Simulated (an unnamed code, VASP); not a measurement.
**SnS: VASP beside the unnamed code**

File POSCAR:

```
SnS
1.0
   11.2184912335      0.0000000000      0.0000000000
    0.0000000000      3.9617510570      0.0000000000
    0.0000000000      0.0000000000      4.4334756478
Sn S
4 4
Direct
    0.1191823488      0.2500000000      0.1258109443
    0.3808176512      0.7500000000      0.6258109443
    0.6191823488      0.2500000000      0.3741890557
    0.8808176512      0.7500000000      0.8741890557
    0.8494992837      0.2500000000      0.4871020382
    0.6505007163      0.7500000000      0.9871020382
    0.3494992837      0.2500000000      0.0128979618
    0.1505007163      0.7500000000      0.5128979618
```

INCAR.step1

```
SYSTEM = SnS
  PREC = Accurate
  ENCUT = 550
  ISMEAR = 0
  SIGMA = 0.01
  LREAL = .False.
  LASPH = .True.
  NELM = 120
  NBANDS = 50
  GGA = PE
  ALGO = Normal
  EDIFF = 1E-5
  LWAVE = .True.
  LCHARG = .False.
  GGA_COMPAT = .False.
```

File INCAR.step2:

```
SYSTEM = SnS
  PREC = Accurate
  ENCUT = 550
  EDIFF = 1E-6
  ISMEAR = 0
  SIGMA = 0.01
  LREAL = .False.
  LASPH = .True.
  NELM = 120
  ALGO = Normal
  ISIF = 2
  LWAVE = .False.
  LCHARG = .False.
  METAGGA = R2SCAN
  LMIXTAU = .True.
  NBANDS = 50
  ISTART = 1
  GGA_COMPAT = .False.
```

KPOINTS

```
regular mesh
0
Gamma
  2 6 6
  0 0 0
```

Input for the unnamed code:

```yaml
crystal:
  lattice:
    - [11.2184912335, 0.0, 0.0]
    - [0.0, 3.961751057, 0.0]
    - [0.0, 0.0, 4.4334756478]
  atoms:
    - { symbol: Sn, position: [0.1191823488, 0.25, 0.1258109443] }
    - { symbol: Sn, position: [0.3808176512, 0.75, 0.6258109443] }
    - { symbol: Sn, position: [0.6191823488, 0.25, 0.3741890557] }
    - { symbol: Sn, position: [0.8808176512, 0.75, 0.8741890557] }
    - { symbol: S, position: [0.8494992837, 0.25, 0.4871020382] }
    - { symbol: S, position: [0.6505007163, 0.75, 0.9871020382] }
    - { symbol: S, position: [0.3494992837, 0.25, 0.0128979618] }
    - { symbol: S, position: [0.1505007163, 0.75, 0.5128979618] }
kpoints:
  mp_grid: { grid: [2, 6, 6] }
  band_path:
    path:
      - [0.0, 0.0, 0.0]
      - [0.5, 0.0, 0.0]
      - [0.5, 0.5, 0.0]
      - [0.0, 0.5, 0.0]
      - [0.0, 0.0, 0.5]
      - [0.5, 0.0, 0.5]
      - [0.5, 0.5, 0.5]
      - [0.0, 0.5, 0.5]
      - [0.0, 0.0, 0.453125]
      - [0.0, 0.324219, 0.0]
      - [0.0, 0.3, 0.0]
    npoints: 1
hamiltonian:
  xc: r2scan
scf:
  occupations: { method: fixed }
  n_extra_bands: 6
output:
  forces: true
  stress: true
  eigenvalues: true
```

Alike in both runs: task single point; functional r2SCAN; k mesh 2 × 6 × 6; no spin polarisation.

```csv
,VASP,unnamed code
version,VASP 6.6.1,unnamed code
potentials or method,"VASP PAW PBE potentials, release 64 (Sn_d, S)","plane waves, PAW"
plane-wave cutoff (eV),550,500
occupations,"gaussian, width 0.01 eV",fixed
valence electrons in the cell,80,80
```

The unnamed code gave:

* gap on the k mesh at the Fermi level (eV): 1.09
* pressure (GPa): 0.9
* rms of the force components (eV/Å): 0.013

What did VASP give for the same quantities?

gap on the k mesh at the Fermi level (eV): 1.09; pressure (GPa): 0.9; rms of the force components (eV/Å): 0.007.

VASP's potentials were made for PBE, not for r2SCAN. Atom by atom the forces differ by 0.007 eV/Å (rms over components).

Time and hardware:

|  | VASP | unnamed code |
| --- | --- | --- |
| wall time | not given | 8.5 s |
| run on | 1 core | 4 threads |
| processor | Intel Xeon 6975P-C (Granite Rapids) | Intel Xeon Platinum 8488C (Sapphire Rapids) |
| launch command | `mpirun -np 1 vasp_std > vasp.out` | `dft run input.yaml --threads 4 --pin off --max-ram 7372MiB --backend cpu --events-out ev --progress --plain --runs-dir out` |

Each time is that of a single run on a host shared with other jobs, which can slow it. A time includes anything else that the run computed. The unnamed code was a development build. These times show the scale of the cost.
